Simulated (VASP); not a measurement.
A run of VASP 6.6.1 is set up as follows.

The input INCAR:

```
SYSTEM = CaO
PREC = Accurate
ENCUT = 520
EDIFF = 1E-6
ISMEAR = 0
SIGMA = 0.05
LREAL = .False.
LASPH = .True.
NELM = 120
ALGO = Normal
ISIF = 2
LWAVE = .False.
LCHARG = .False.
LDIPOL = .True.
IDIPOL = 3
DIPOL = 0.5 0.5 0.316
GGA = PE
IVDW = 12
NBANDS = 24
GGA_COMPAT = .False.
NELMDL = -8
```

KPOINTS

```
Automatic mesh
0
Gamma
  11 11 1
  0 0 0
```

Contents of POSCAR:

```
CaO
1.0
    3.4159757683      0.0000000000      0.0000000000
   -1.7079878841      2.9583217940      0.0000000000
    0.0000000000      0.0000000000     19.7917420510
O Ca
2 2
Direct
    0.3333333333      0.6666666667      0.2021044934
    0.0000000000      0.0000000000      0.3683882805
    0.6666666667      0.3333333333      0.2725665206
    0.3333333333      0.6666666667      0.4189495816
```

Potentials or basis: VASP PAW PBE potentials, release 64 (O, Ca_sv).

Launch:

```console
$ cat potpaw_PBE.64/O/POTCAR potpaw_PBE.64/Ca_sv/POTCAR > POTCAR
$ mpirun -np 1 vasp_std > vasp.out
```

Problem. Predict the band gap on the k mesh.

Solution. Zero (bands 16 and 17 overlap by 0.05 eV).

Problem. Estimate the largest force.

Solution. 3.233 eV/Å.

Problem. Estimate the dispersion energy per atom.

Solution. -0.155 eV.

Forces in eV/Å, atoms in the order of the input:
```
O    0.000  0.000  3.233
O    0.000  0.000 -0.125
Ca   0.000  0.000 -3.150
Ca   0.000  0.000  0.042
```

Run time: the PBE+D3(BJ) single point behind this (4 atoms in its input) needed 2.5 min (wall time) on one MPI rank of Intel Xeon Platinum 8259CL (Skylake/Cascade Lake). The host was shared, so the time is rough.
